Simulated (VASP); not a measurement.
# Gd (Im-3m) in VASP: a series of runs, part 2 of 2

VASP 6.6.1.

## 3. Electric field gradients, PBE, collinear spin, ferromagnetic start (volume scaled by 0.9405)

File INCAR:

```
SYSTEM = Gd
  ALGO = Normal
  EDIFF = 1E-8
  ENCUT = 520
  GGA = PE
  ISIF = 2
  ISMEAR = -1
  ISPIN = 2
  LASPH = .True.
  LCHARG = .False.
  LEFG = .True.
  LMAXMIX = 6
  LORBIT = 11
  LREAL = .False.
  LWAVE = .False.
  MAGMOM = 7
  NBANDS = 19
  NELM = 150
  PREC = Accurate
  SIGMA = 0.05
```

File KPOINTS:

```
k-points
0
Gamma
  13 13 13
  0 0 0
```

File POSCAR:

```
Gd
1.0
   -1.9820241991      1.9820241991      1.9820241991
    1.9820241991     -1.9820241991      1.9820241991
    1.9820241991      1.9820241991     -1.9820241991
Gd
1
Direct
    0.0000000000      0.0000000000      0.0000000000
```

Potentials or basis: VASP PAW PBE potentials, release 64 (Gd).

Started as:

```console
> cat potpaw_PBE.64/Gd/POTCAR > POTCAR
> mpirun -np 1 vasp_std > vasp.out
```

OUTCAR:

```text
SYSTEM = Gd
   EDIFF = 1E-8
   ENCUT = 520
   GGA = PE
   ISIF = 2
   ISMEAR = -1
   ISPIN = 2
   LASPH = .True.
   LORBIT = 11
   LREAL = .False.
   NELM = 150
   PREC = Accurate

 ion  position               nearest neighbor table
   1  0.000  0.000  0.000-

  LATTYP: Found a body centered cubic cell.
 ALAT       =     3.9640483982

  Lattice vectors:

 A1 = (  -1.9820241991,   1.9820241991,   1.9820241991)
 A2 = (   1.9820241991,  -1.9820241991,   1.9820241991)
 A3 = (   1.9820241991,   1.9820241991,  -1.9820241991)

Analysis of symmetry for initial positions (statically):
=====================================================================
 Subroutine PRICEL returns:
 Original cell was already a primitive cell.

 Routine SETGRP: Setting up the symmetry group for a
 body centered cubic supercell.

 Subroutine GETGRP returns: Found 48 space group operations
 (whereof 48 operations were pure point group operations)
 out of a pool of 48 trial point group operations.

The static configuration has the point symmetry O_h .

Analysis of symmetry for dynamics (positions and initial velocities):
=====================================================================
 Subroutine PRICEL returns:
 Original cell was already a primitive cell.

 Routine SETGRP: Setting up the symmetry group for a
 body centered cubic supercell.

 Subroutine GETGRP returns: Found 48 space group operations
 (whereof 48 operations were pure point group operations)
 out of a pool of 48 trial point group operations.

The dynamic configuration has the point symmetry O_h .

Analysis of structural, dynamic, and magnetic symmetry:
[... 705 lines left out ...]
      6       3.6927      0.00023
[... 517 lines left out ...]
     18      14.9488      0.00000
     19      15.6085      0.00000

 [... further k-points ...]

------------------------ aborting loop because EDIFF is reached ----------------------------------------

  FORCE on cell =-STRESS in cart. coord.  units (eV):
  Direction    XX          YY          ZZ          XY          YZ          ZX
  --------------------------------------------------------------------------------------
  -------------------------------------------------------------------------------------
  Total        0.4367581      0.4367581      0.4367581     -0.0000000      0.0000000      0.0000000
  in kB       22.4680155     22.4680155     22.4680155     -0.0000000      0.0000000      0.0000000
  external PRESSURE =      22.4680155 kB  Pullay stress =       0.0000000 kB

 VOLUME and BASIS-vectors are now :
 -----------------------------------------------------------------------------
  energy-cutoff  :      520.00
  volume of cell :       31.14
      direct lattice vectors                 reciprocal lattice vectors
    -1.982024199  1.982024199  1.982024199     0.000000000  0.252267354  0.252267354
     1.982024199 -1.982024199  1.982024199     0.252267354  0.000000000  0.252267354
     1.982024199  1.982024199 -1.982024199     0.252267354  0.252267354  0.000000000

 POSITION                                       TOTAL-FORCE (eV/Angst)
 -----------------------------------------------------------------------------------
      0.00000      0.00000      0.00000         0.000000     -0.000000     -0.000000
 -----------------------------------------------------------------------------------
    total drift:                                0.000000      0.000000      0.000000

  FREE ENERGIE OF THE ION-ELECTRON SYSTEM (eV)
  ---------------------------------------------------
  free  energy   TOTEN  =       -11.6069238805 eV

  energy  without entropy=      -11.5929848867  energy(sigma->0) =      -11.59995438

 Electric field gradients (V/A^2)
---------------------------------------------------------------------
 ion       V_xx      V_yy      V_zz      V_xy      V_xz      V_yz
---------------------------------------------------------------------
   1       0.000    -0.000    -0.000    -0.001    -0.001    -0.001
---------------------------------------------------------------------

 Electric field gradients after diagonalization (V/A^2)
 (convention: |V_zz| > |V_xx| > |V_yy|)
----------------------------------------------------------------------
 ion       V_xx      V_yy      V_zz     asymmetry (V_yy - V_xx)/ V_zz
----------------------------------------------------------------------
   1       0.001     0.001    -0.003       0.000
----------------------------------------------------------------------

           NMR quadrupolar parameters

 Cq : quadrupolar parameter    Cq=e*Q*V_zz/h
 eta: asymmetry parameters     (V_yy - V_xx)/ V_zz
 Q  : nuclear electric quadrupole moment in mb (millibarn)
----------------------------------------------------------------------
 ion       Cq(MHz)       eta       Q (mb)
----------------------------------------------------------------------
   1      -0.000       0.000       1.000
----------------------------------------------------------------------

 total charge

# of ion       s       p       d       f       tot
--------------------------------------------------
    1        2.075   5.557   0.626   6.971  15.229

 magnetization (x)

# of ion       s       p       d       f       tot
--------------------------------------------------
    1        0.003  -0.057   0.252   6.825   7.023
```

Run time: 4.7 min. Hardware: 1 thread of AMD EPYC 7R43 (Zen 3), shared host; peak memory 0.21 GiB.

What came out:

```yaml
Free_energy: -11.6069 eV
Pressure: 2.2 GPa
Net_moment: 7.64 μB per cell
Site_moments: Gd +7.02 μB
Valence_electrons_inside_the_program's_atomic_spheres: Gd 15.23
```

Levels at points of the mesh, in eV from the Fermi level:
Spin up:
```tsv
k point	band 11	band 12	band 13	band 14	band 15	band 16
(0.00, 0.00, 0.00)	-4.72	-4.69	1.33	1.33	1.33	3.72
```
Spin down:
```tsv
k point	band 1	band 2	band 3	band 4	band 5	band 6	band 7	band 8	band 9	band 10
(0.00, 0.00, 0.00)	-41.97	-19.76	-19.76	-19.76	-4.25	0.42	0.42	0.42	0.76	0.76
```

Caveat: without QUAD_EFG the Cq values of the log hold for a quadrupole moment of 1 mb, not for the nuclei; spin-orbit coupling is left out, which moves the levels of the heavy elements.
